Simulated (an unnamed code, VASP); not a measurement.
## Two plane-wave programs on Si41H26O8

```
Si H O
1.0
     7.68059    7.68059    0.00000
    -7.68059    7.68059    0.00000
     0.00000    0.00000   24.06990
Si H O
41 26 8
Cartesian
  3.1405 7.6414 8.6539
  0.7013 11.5014 8.6720
  -6.9834 7.6789 8.6790
  0.7028 3.8121 8.6684
  3.1423 11.5362 8.6746
  -4.5451 7.6443 8.6653
  3.1361 3.8932 8.6774
  0.7011 7.6823 8.6738
  3.7862 9.5984 7.5026
  0.0600 13.4344 7.4835
  0.0823 1.9096 7.4509
  0.0559 5.7530 7.4891
  -3.9235 5.7532 7.4267
  -3.8887 9.6116 7.5315
  3.7523 5.7607 7.4006
  0.0812 9.5946 7.4538
  -1.9178 1.9221 6.2008
  -5.7833 5.7550 6.0058
  1.9533 1.9173 6.0362
  1.8849 5.7568 5.9985
  -1.9199 5.7632 6.1933
  -1.9217 9.6039 6.2100
  5.7646 5.7640 6.1858
  1.9424 9.5947 6.0249
  5.7614 7.6857 4.7983
  1.9195 11.5122 4.6991
  -5.7583 7.6833 4.7029
  1.9198 3.8292 4.6999
  -1.9192 3.8413 4.8011
  -1.9210 7.6860 4.8035
  -1.9193 11.5187 4.8014
  1.9180 7.6821 4.6964
  3.8403 7.6806 3.4089
  0.0000 11.5209 3.4089
  0.0000 0.0000 3.4089
  0.0000 3.8403 3.4089
  -3.8403 3.8403 3.4089
  -3.8403 7.6806 3.4089
  3.8403 3.8403 3.4089
  0.0000 7.6806 3.4089
  -3.2455 8.4384 11.3616
  3.8403 8.8577 2.5000
  3.8403 6.5035 2.5000
  0.0000 12.6980 2.5000
  0.0000 10.3438 2.5000
  0.0000 1.1771 2.5000
  0.0000 14.1841 2.5000
  0.0000 5.0174 2.5000
  0.0000 2.6632 2.5000
  -3.8403 5.0174 2.5000
  3.8403 10.3438 2.5000
  -3.8403 8.8577 2.5000
  -3.8403 6.5035 2.5000
  3.8403 5.0174 2.5000
  -3.8403 10.3438 2.5000
  0.0000 8.8577 2.5000
  0.0000 6.5035 2.5000
  3.6862 8.1383 10.8183
  0.0599 12.1709 10.7543
  0.0398 0.8170 10.6777
  0.2947 4.3607 10.8399
  -3.8085 4.7191 10.6317
  3.8590 4.9442 10.5260
  -0.0831 8.5172 10.6263
  -4.2752 9.2312 12.0966
  -2.5285 7.5393 12.3145
  -2.2731 9.3588 10.6975
  3.7571 7.3886 10.2065
  0.0876 11.3524 10.2325
  -7.5746 7.6261 10.2523
  0.1102 3.6249 10.2345
  3.7351 11.5184 10.2472
  -3.9768 7.4667 10.2311
  3.6867 4.0234 10.2593
  0.1197 7.6428 10.2534
```

Alike in both runs: task single point; functional revPBE; dispersion D3(BJ); k mesh 1 × 1 × 1; occupations gaussian, width 0.03 eV; no spin polarisation.

|  | VASP | unnamed code |
| --- | --- | --- |
| version | VASP 6.6.1 | unnamed code |
| potentials or method | VASP PAW PBE potentials, release 64 (Si, H, O) | scalar-relativistic, plane waves, PAW |
| plane-wave cutoff (eV) | 520 | 420 |
| valence electrons in the cell | 238 | 238 |

VASP gave:

- rms of the force components (eV/Å): 0.105

Q: Estimate the unnamed code's values.

A: rms of the force components (eV/Å): 0.102.

VASP's potentials were made for PBE, not for revPBE.

Run times:

- unnamed code: 3.1 s of wall time on 1 NVIDIA H100 GPU, with 4 threads of an AMD EPYC 7R13 (Zen 3).

Each run was timed once on a shared host, so it is rough. A run may also have computed things that aren't shown. The unnamed code was a development build. These times show the scale of the cost.
